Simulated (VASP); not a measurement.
# CeF2 in VASP: notebook

CeF2 is run at these levels: PBEsol; tasks: single point.

Program: VASP 6.6.1. These are calculated values, not measurements. Logs are shortened: lines on timing, memory, paths and dates and some standing lists are left out, and cuts for length are marked.

## Step 1: The cell of the first run

It takes space group P-3m1 (No. 164, trigonal). The conventional cell has a = 3.379 Å, b = 3.379 Å, c = 5.434 Å, α = 90.00°, β = 90.00°, γ = 120.00°. Ce (site symmetry -3m) has 6 F at 2.40 Å within 3.2 Å. Within 3.5 Å of F (site symmetry 3m) lie 3 Ce at 2.40 Å and 12 F at 3.28 to 3.41 Å.

## Step 2: Single point, PBEsol, collinear spin

File INCAR:

```
PREC     = Accurate       # precision mode
ENCUT    = 520            # plane-wave cutoff, eV
EDIFF    = 1E-6           # SCF threshold, eV
ISMEAR   = 0              # smearing method
SIGMA    = 0.05           # smearing width, eV
LREAL    = F              # projectors in reciprocal space
LASPH    = T              # aspherical terms in the spheres
NELM     = 150            # most SCF steps
ALGO     = Normal         # electronic algorithm
ISIF     = 2              # what is computed and relaxed
LWAVE    = F              # write WAVECAR
LCHARG   = F              # write CHGCAR
ISPIN    = 2              # spin polarisation
MAGMOM   = 0.05 0 0       # initial moments
LORBIT   = 11             # projections on sites
LMAXMIX  = 6              # l up to which the mixer works
GGA      = PS             # functional
NBANDS   = 24             # bands
```

File KPOINTS:

```
regular mesh
0
Gamma
  10 10 6
```

File POSCAR:

```
CeF2
1.0
    3.3787823060      0.0000000000      0.0000000000
   -1.6893911530      2.9261113109      0.0000000000
    0.0000000000      0.0000000000      5.4343982397
Ce F
1 2
Direct
    0.0000000000      0.0000000000      0.0000000000
    0.3333333333      0.6666666667      0.2576560947
    0.6666666667      0.3333333333      0.7423439053
```

Potentials or basis: VASP PAW PBE potentials, release 64 (Ce, F).

Command:

```
> cat potpaw_PBE.64/Ce/POTCAR potpaw_PBE.64/F/POTCAR > POTCAR
> mpirun -np 1 vasp_std > vasp.out
```

OUTCAR:

```text
PREC = Accurate
   ENCUT = 520
   EDIFF = 1E-6
   ISMEAR = 0
   LREAL = F
   LASPH = T
   NELM = 150
   ISIF = 2
   ISPIN = 2
   LORBIT = 11
   GGA = PS

 ion  position               nearest neighbor table
   1  0.000  0.000  0.000-   2 2.40   3 2.40   3 2.40   2 2.40   3 2.40   2 2.40
   2  0.333  0.667  0.258-   1 2.40   1 2.40   1 2.40
   3  0.667  0.333  0.742-   1 2.40   1 2.40   1 2.40

  LATTYP: Found a hexagonal cell.
 ALAT       =     3.3787823060
 C/A-ratio  =     1.6083895758

  Lattice vectors:

 A1 = (   3.3787823060,   0.0000000000,   0.0000000000)
 A2 = (  -1.6893911530,   2.9261113109,   0.0000000000)
 A3 = (   0.0000000000,   0.0000000000,   5.4343982397)

Analysis of symmetry for initial positions (statically):
=====================================================================
 Subroutine PRICEL returns:
 Original cell was already a primitive cell.

 Routine SETGRP: Setting up the symmetry group for a
 hexagonal supercell.

 Subroutine GETGRP returns: Found 12 space group operations
 (whereof 12 operations were pure point group operations)
 out of a pool of 24 trial point group operations.

The static configuration has the point symmetry D_3d.

Analysis of symmetry for dynamics (positions and initial velocities):
=====================================================================
 Subroutine PRICEL returns:
 Original cell was already a primitive cell.

 Routine SETGRP: Setting up the symmetry group for a
 hexagonal supercell.

 Subroutine GETGRP returns: Found 12 space group operations
 (whereof 12 operations were pure point group operations)
 out of a pool of 24 trial point group operations.

The dynamic configuration has the point symmetry D_3d.

Analysis of structural, dynamic, and magnetic symmetry:
=====================================================================
 Subroutine PRICEL returns:
 Original cell was already a primitive cell.

 Routine SETGRP: Setting up the symmetry group for a
 hexagonal supercell.

 Subroutine GETGRP returns: Found 12 space group operations
 (whereof 12 operations were pure point group operations)
 out of a pool of 24 trial point group operations.

The overall configuration has the point symmetry D_3d.

 Subroutine INISYM returns: Found 12 space group operations
 (whereof 12 operations are pure point group operations),
 and found     1 'primitive' translations

----------------------------------------------------------------------------------------

                                     Primitive cell

  volume of cell :      53.7282

  direct lattice vectors                    reciprocal lattice vectors
     3.378782306  0.000000000  0.000000000     0.295964614  0.170875249  0.000000000
    -1.689391153  2.926111311  0.000000000     0.000000000  0.341750499  0.000000000
     0.000000000  0.000000000  5.434398240     0.000000000  0.000000000  0.184013014

  length of vectors
     3.378782306  3.378782306  5.434398240     0.341750499  0.341750499  0.184013014

  position of ions in fractional coordinates (direct lattice)
     0.000000000  0.000000000  0.000000000
     0.333333333  0.666666667  0.257656095
     0.666666667  0.333333333  0.742343905

  ion indices of the primitive-cell ions
   primitive index   ion index
                 1           1
                 2           2
                 3           3

----------------------------------------------------------------------------------------

 KPOINTS: regular mesh

Automatic generation of k-mesh.
 Grid dimensions read from file:
 generate k-points for:   10   10    6

 Generating k-lattice:

  Cartesian coordinates                     Fractional coordinates (reciprocal lattice)
     0.029596461  0.017087525  0.000000000     0.100000000  0.000000000  0.000000000
     0.000000000  0.034175050  0.000000000     0.000000000  0.100000000  0.000000000
     0.000000000  0.000000000  0.030668836     0.000000000  0.000000000  0.166666667

  Length of vectors
     0.034175050  0.034175050  0.030668836

  Shift w.r.t. Gamma in fractional coordinates (k-lattice)
     0.000000000  0.000000000  0.000000000

 Subroutine IBZKPT returns following result:
 ===========================================

 Found     72 irreducible k-points:

 Following reciprocal coordinates:
            Coordinates               Weight
  0.000000  0.000000  0.000000      1.000000
  0.100000  0.000000  0.000000      6.000000
  0.200000  0.000000  0.000000      6.000000
  0.300000  0.000000  0.000000      6.000000
  0.400000  0.000000  0.000000      6.000000
  0.500000  0.000000  0.000000      3.000000
[... 16 lines left out ...]
  0.000000  0.400000  0.166667      6.000000
  0.500000  0.000000  0.166667      6.000000
 [... further k-points ...]
   k-points           NKPTS =     72   k-points in BZ     NKDIM =     72   number of bands    NBANDS=     24
   number of dos      NEDOS =    301   number of ions     NIONS =      3
   total plane-waves  NPLWV =  31360
[... 57 lines left out ...]

 Free energy of the ion-electron system (eV)
  ---------------------------------------------------
  ext. energy  EPLUGINS =         0.00000000
  ---------------------------------------------------
  free energy    TOTEN  =       -19.75713284 eV

  energy without entropy =      -19.75621885  energy(sigma->0) =      -19.75667584

 E-fermi :   5.3300     XC(G=0):  -9.5489

 val. band max:        5.2780603355   @ k =   0.3000   0.3000   0.5000
 cond. band min:       5.3831413996   @ k =   0.3000   0.3000   0.0000
 fundamental gap:      0.1050810641
 Fermi energy:         5.3300179061

 spin component 1

 k-point     1 :       0.0000    0.0000    0.0000
  band No.  band energies     occupation
      1     -29.9984      1.00000
      2     -20.2300      1.00000
      3     -19.6530      1.00000
      4     -11.8788      1.00000
      5     -11.6853      1.00000
      6     -11.6853      1.00000
[... 16 lines left out ...]
     23       7.6916      0.00000
     24      10.9980      0.00000

 k-point     2 :       0.1000    0.0000    0.0000
  band No.  band energies     occupation
      1     -29.9593      1.00000
      2     -20.2029      1.00000
      3     -19.7009      1.00000
      4     -11.9500      1.00000
      5     -11.8324      1.00000
      6     -11.7456      1.00000
[... 16 lines left out ...]
     23       8.0694      0.00000
     24      10.5404      0.00000
[... 565 lines left out ...]
     23      10.8337      0.00000
     24      11.8283      0.00000

 k-point    24 :       0.5000    0.0000    0.1667
  band No.  band energies     occupation
      1     -29.5611      1.00000
      2     -20.2844      1.00000
      3     -19.8692      1.00000
      4     -13.2020      1.00000
      5     -12.3156      1.00000
      6     -12.2679      1.00000
[... 16 lines left out ...]
     23      11.0405      0.00000
     24      12.2083      0.00000

 [... further k-points ...]

 spin component 2

 k-point     1 :       0.0000    0.0000    0.0000
  band No.  band energies     occupation
      1     -29.9984      1.00000
      2     -20.2300      1.00000
      3     -19.6530      1.00000
      4     -11.8787      1.00000
      5     -11.6853      1.00000
      6     -11.6853      1.00000
[... 16 lines left out ...]
     23       7.6917      0.00000
     24      10.9980      0.00000

 k-point     2 :       0.1000    0.0000    0.0000
  band No.  band energies     occupation
      1     -29.9593      1.00000
      2     -20.2029      1.00000
      3     -19.7010      1.00000
      4     -11.9500      1.00000
      5     -11.8323      1.00000
      6     -11.7456      1.00000
[... 16 lines left out ...]
     23       8.0694      0.00000
     24      10.5405      0.00000
[... 565 lines left out ...]
     23      10.8337      0.00000
     24      11.8284      0.00000

 k-point    24 :       0.5000    0.0000    0.1667
  band No.  band energies     occupation
      1     -29.5612      1.00000
      2     -20.2844      1.00000
      3     -19.8693      1.00000
      4     -13.2020      1.00000
      5     -12.3155      1.00000
      6     -12.2678      1.00000
[... 16 lines left out ...]
     23      11.0406      0.00000
     24      12.2083      0.00000

 [... further k-points ...]

------------------------ aborting loop because EDIFF is reached ----------------------------------------

  FORCE on cell =-STRESS in cart. coord.  units (eV):
  Direction    XX          YY          ZZ          XY          YZ          ZX
  --------------------------------------------------------------------------------------
  -------------------------------------------------------------------------------------
  Total       -0.1098775     -0.1098775     -0.0621282      0.0000000      0.0000000      0.0000000
  in kB       -3.2765497     -3.2765497     -1.8526633      0.0000000      0.0000000      0.0000000
  external PRESSURE =      -2.8019209 kB  Pullay stress =       0.0000000 kB

 VOLUME and BASIS-vectors are now :
 -----------------------------------------------------------------------------
  energy-cutoff  :      520.00
  volume of cell :       53.73
      direct lattice vectors                 reciprocal lattice vectors
     3.378782306  0.000000000  0.000000000     0.295964614  0.170875249  0.000000000
    -1.689391153  2.926111311  0.000000000     0.000000000  0.341750499  0.000000000
     0.000000000  0.000000000  5.434398240     0.000000000  0.000000000  0.184013014

 POSITION                                       TOTAL-FORCE (eV/Angst)
 -----------------------------------------------------------------------------------
      0.00000      0.00000      0.00000        -0.000000      0.000000     -0.000000
     -0.00000      1.95074      1.40021         0.000000     -0.000000      0.008658
      1.68939      0.97537      4.03419        -0.000000      0.000000     -0.008658
 -----------------------------------------------------------------------------------
    total drift:                                0.000000     -0.000000      0.000000

  FREE ENERGIE OF THE ION-ELECTRON SYSTEM (eV)
  ---------------------------------------------------
  free  energy   TOTEN  =       -19.7571328359 eV

  energy  without entropy=      -19.7562188517  energy(sigma->0) =      -19.75667584

 total charge

# of ion       s       p       d       f       tot
--------------------------------------------------
    1        2.005   5.705   0.901   1.162   9.772
    2        1.738   4.332   0.000   0.000   6.070
    3        1.738   4.332   0.000   0.000   6.070
--------------------------------------------------
tot          5.481  14.369   0.901   1.162  21.913

 magnetization (x)

# of ion       s       p       d       f       tot
--------------------------------------------------
    1        0.000   0.000   0.000  -0.000  -0.000
    2        0.000  -0.000   0.000   0.000  -0.000
    3        0.000  -0.000   0.000   0.000  -0.000
--------------------------------------------------
tot          0.000  -0.000   0.000  -0.000  -0.000
```

Wall time 2.8 min (1 thread of AMD EPYC 7R13 (Zen 3), shared host); peak memory 0.28 GiB.

Results:

| Property | Result |
| --- | --- |
| Free energy | -19.7571 eV |
| Pressure | -0.3 GPa |
| Largest force | 0.009 eV/Å |
| Band gap on the k mesh | 0.10 eV (least direct gap 0.12 eV) |
| Net moment | 0.00 μB per cell |
| Valence electrons inside the program's atomic spheres | Ce 9.77; F 6.07 |

Forces on the atoms (eV/Å):
```
Ce   0.000  0.000  0.000
F    0.000  0.000  0.009
F    0.000  0.000 -0.009
```

Stress tensor (GPa, compression positive):
```
-0.33  0.00  0.00
 0.00 -0.33  0.00
 0.00  0.00 -0.19
```

Levels at points of the mesh, in eV from the valence-band top:
Spin up:
```
           k point  band 10  band 11  band 12  band 13  band 14  band 15  band 16  band 17
(0.00, 0.00, 0.00)    -6.37    -6.37    -6.35    -0.04     0.50     0.50     0.57     0.62
(0.50, 0.00, 0.00)    -6.54    -6.21    -5.82    -0.49     0.17     0.21     0.42     0.48
(0.00, 0.00, 0.50)    -6.95    -6.42    -6.42    -0.04     0.50     0.50     0.60     0.71
(0.50, 0.00, 0.50)    -6.29    -6.10    -6.00    -0.41     0.17     0.21     0.40     0.46
```
Spin down:
| k point | band 10 | band 11 | band 12 | band 13 | band 14 | band 15 | band 16 | band 17 |
| --- | --- | --- | --- | --- | --- | --- | --- | --- |
| (0.00, 0.00, 0.00) | -6.37 | -6.37 | -6.35 | -0.04 | 0.50 | 0.50 | 0.57 | 0.62 |
| (0.50, 0.00, 0.00) | -6.54 | -6.21 | -5.82 | -0.49 | 0.17 | 0.21 | 0.42 | 0.48 |
| (0.00, 0.00, 0.50) | -6.95 | -6.42 | -6.42 | -0.04 | 0.50 | 0.50 | 0.60 | 0.71 |
| (0.50, 0.00, 0.50) | -6.29 | -6.10 | -6.00 | -0.41 | 0.17 | 0.21 | 0.40 | 0.46 |

Caveat: the magnetic or orbital state may not be the lowest; the PAW data sets were made with another functional, which shifts forces and pressure a little; spin-orbit coupling is left out, which moves the levels of the heavy elements; semilocal functionals describe open f shells poorly, which spoils levels, moments and volumes. A k mesh can miss the band edges.

## Step 3: Single point, PBEsol, collinear spin (atom 2 (F) moved 0.02 Å along z)

File INCAR:

```
SYSTEM = CeF2
ALGO = Normal
EDIFF = 1E-6
ENCUT = 520
GGA = PS
ISIF = 2
ISMEAR = 0
ISPIN = 2
LASPH = .TRUE.
LCHARG = .FALSE.
LMAXMIX = 6
LORBIT = 11
LREAL = .FALSE.
LWAVE = .FALSE.
MAGMOM = 0.05 0 0
NBANDS = 24
NELM = 150
PREC = Accurate
SIGMA = 0.05
```

File KPOINTS:

```
k-points
0
G
  10 10 6
  0 0 0
```

Edit POSCAR of step 2 so:

```diff
@@ -9,3 +9,3 @@
     0.0000000000      0.0000000000      0.0000000000
-    0.3333333333      0.6666666667      0.2576560947
+    0.3333333333      0.6666666667      0.2613363550
     0.6666666667      0.3333333333      0.7423439053
```

Potentials or basis: VASP PAW PBE potentials, release 64 (Ce, F).

Command:

```
> cat potpaw_PBE.64/Ce/POTCAR potpaw_PBE.64/F/POTCAR > POTCAR
> mpirun -np 1 vasp_std > vasp.out
```

Wall time 2.7 min (1 thread of AMD EPYC 7R13 (Zen 3), shared host); peak memory 0.28 GiB.

It converged, with:

```
Free energy                                           : -19.7557 eV
Pressure                                              : -0.9 GPa
Largest force                                         : 0.147 eV/Å
Band gap on the k mesh                                : 0.10 eV (least direct gap 0.12 eV)
Net moment                                            : 0.00 μB per cell
Valence electrons inside the program's atomic spheres : Ce 9.76; F 6.07
```

Forces on the atoms (eV/Å):
```
Ce   0.000  0.000  0.121
F    0.000  0.000 -0.147
F    0.000  0.000  0.026
```

Stress tensor (GPa, compression positive):
```
-0.81  0.00  0.00
 0.00 -0.81  0.00
 0.00  0.00 -0.96
```

Levels at points of the mesh, in eV from the valence-band top:
Spin up:
| k point | band 11 | band 12 | band 13 | band 14 | band 15 | band 16 |
| --- | --- | --- | --- | --- | --- | --- |
| (0.00, 0.00, 0.00) | -6.30 | -6.28 | -0.04 | 0.49 | 0.49 | 0.53 |
| (0.50, 0.00, 0.00) | -6.16 | -5.77 | -0.50 | 0.17 | 0.21 | 0.41 |
| (0.00, 0.00, 0.50) | -6.36 | -6.36 | -0.04 | 0.50 | 0.50 | 0.59 |
| (0.50, 0.00, 0.50) | -6.05 | -5.95 | -0.42 | 0.17 | 0.21 | 0.40 |
Spin down:
```
           k point  band 9  band 10  band 11  band 12  band 13  band 14  band 15  band 16  band 17  band 18
(0.00, 0.00, 0.00)   -7.06    -6.30    -6.30    -6.28    -0.04     0.49     0.49     0.53     0.61     0.70
(0.50, 0.00, 0.00)   -6.98    -6.49    -6.16    -5.77    -0.50     0.17     0.21     0.41     0.48     0.58
(0.00, 0.00, 0.50)   -7.01    -6.87    -6.36    -6.36    -0.04     0.50     0.50     0.59     0.70     0.70
(0.50, 0.00, 0.50)   -7.04    -6.25    -6.05    -5.95    -0.42     0.17     0.21     0.40     0.45     0.59
```

Caveat: the cell differs from its parent crystal (atom 2 (F) moved 0.02 Å along z); the magnetic or orbital state may not be the lowest; the PAW data sets were made with another functional, which shifts forces and pressure a little; spin-orbit coupling is left out, which moves the levels of the heavy elements; semilocal functionals describe open f shells poorly, which spoils levels, moments and volumes. A k mesh can miss the band edges.

## Step 4: Single point, PBEsol, collinear spin (17.19 Å³/atom)

This run uses another cell than the first one, of 17.19 Å³/atom.

File INCAR:

```
SYSTEM = CeF2
ALGO = Normal
EDIFF = 1E-7
ENCUT = 520
GGA = PS
ISIF = 2
ISMEAR = 0
ISPIN = 2
LASPH = .True.
LCHARG = .True.
LELF = .True.
LMAXMIX = 6
LORBIT = 11
LREAL = .False.
LVHAR = .True.
LWAVE = .False.
MAGMOM = 0.05 0 0
NBANDS = 24
NELM = 150
PREC = Accurate
SIGMA = 0.05
```

File KPOINTS:

```
k-points
0
Gamma
  10 10 6
  0 0 0
```

File POSCAR:

```
CeF2
1.0
    3.3655489943      0.0000000000      0.0000000000
   -1.6827744972      2.9146509268      0.0000000000
    0.0000000000      0.0000000000      5.2581295480
Ce F
1 2
Direct
    0.0000000000      0.0000000000      0.0000000000
    0.3333333333      0.6666666667      0.2672531182
    0.6666666667      0.3333333333      0.7327468818
```

Command:

```
> cat potpaw_PBE.64/Ce/POTCAR potpaw_PBE.64/F/POTCAR > POTCAR
> mpirun -np 1 vasp_std > vasp.out
```

Wall time 2.9 min (1 thread of AMD EPYC 7R13 (Zen 3), shared host); peak memory 0.27 GiB.

It converged, with:

```yaml
Free_energy: -19.7535 eV
Pressure: 0.2 GPa
Largest_force: 0.010 eV/Å
Band_gap_on_the_k_mesh: 0.10 eV (least direct gap 0.12 eV)
Net_moment: 0.00 μB per cell
Valence_electrons_inside_the_program's_atomic_spheres: Ce 9.78; F 6.07
```

Forces in eV/Å, atoms in the order of the input:
```
Ce   0.000  0.000  0.000
F    0.000  0.000  0.010
F    0.000  0.000 -0.010
```

Levels at points of the mesh, in eV from the valence-band top:
Spin up:
```csv
k point,band 10,band 11,band 12,band 13,band 14,band 15,band 16,band 17
"(0.00, 0.00, 0.00)",-6.33,-6.33,-6.27,-0.05,0.50,0.50,0.55,0.62
"(0.50, 0.00, 0.00)",-6.58,-6.22,-5.75,-0.54,0.17,0.21,0.42,0.49
"(0.00, 0.00, 0.50)",-6.99,-6.42,-6.42,-0.05,0.50,0.50,0.60,0.71
"(0.50, 0.00, 0.50)",-6.29,-6.06,-5.97,-0.42,0.17,0.21,0.40,0.46
```
Spin down:
```
           k point  band 11  band 12  band 13  band 14  band 15  band 16
(0.00, 0.00, 0.00)    -6.33    -6.27    -0.05     0.50     0.50     0.55
(0.50, 0.00, 0.00)    -6.22    -5.75    -0.54     0.17     0.21     0.42
(0.00, 0.00, 0.50)    -6.42    -6.42    -0.05     0.50     0.50     0.60
(0.50, 0.00, 0.50)    -6.06    -5.97    -0.42     0.17     0.21     0.40
```

Caveat: the magnetic or orbital state may not be the lowest; the PAW data sets were made with another functional, which shifts forces and pressure a little; spin-orbit coupling is left out, which moves the levels of the heavy elements; semilocal functionals describe open f shells poorly, which spoils levels, moments and volumes. A k mesh can miss the band edges.

## Step 5: The runs side by side

| cell | gap on the mesh (eV) | pressure (GPa) | moment (μB) | largest force (eV/Å) |
| --- | --- | --- | --- | --- |
| a = 3.379, b = 3.379, c = 5.434 Å, angles 90.0, 90.0, 120.0°, 3 atoms, atomic positions A | 0.10 | -0.3 | 0.00 | 0.01 |
| a = 3.379, b = 3.379, c = 5.434 Å, angles 90.0, 90.0, 120.0°, 3 atoms, atomic positions B | 0.10 | -0.9 | 0.00 | 0.15 |
| a = 3.366, b = 3.366, c = 5.258 Å, angles 90.0, 90.0, 120.0°, 3 atoms, atomic positions C | 0.10 | 0.2 | 0.00 | 0.01 |

Alike in all rows: task single point; level PBEsol; potentials or basis VASP PAW PBE potentials, release 64 (Ce, F); spin collinear; k mesh 10 × 10 × 6; cutoff (eV) 520; smearing gaussian 0.05 eV.

Caveats: the magnetic or orbital state may not be the lowest; the PAW data sets were made with another functional, which shifts forces and pressure a little; spin-orbit coupling is left out, which moves the levels of the heavy elements; semilocal functionals describe open f shells poorly, which spoils levels, moments and volumes.

Absolute energies hang on the potentials; compare differences alone.
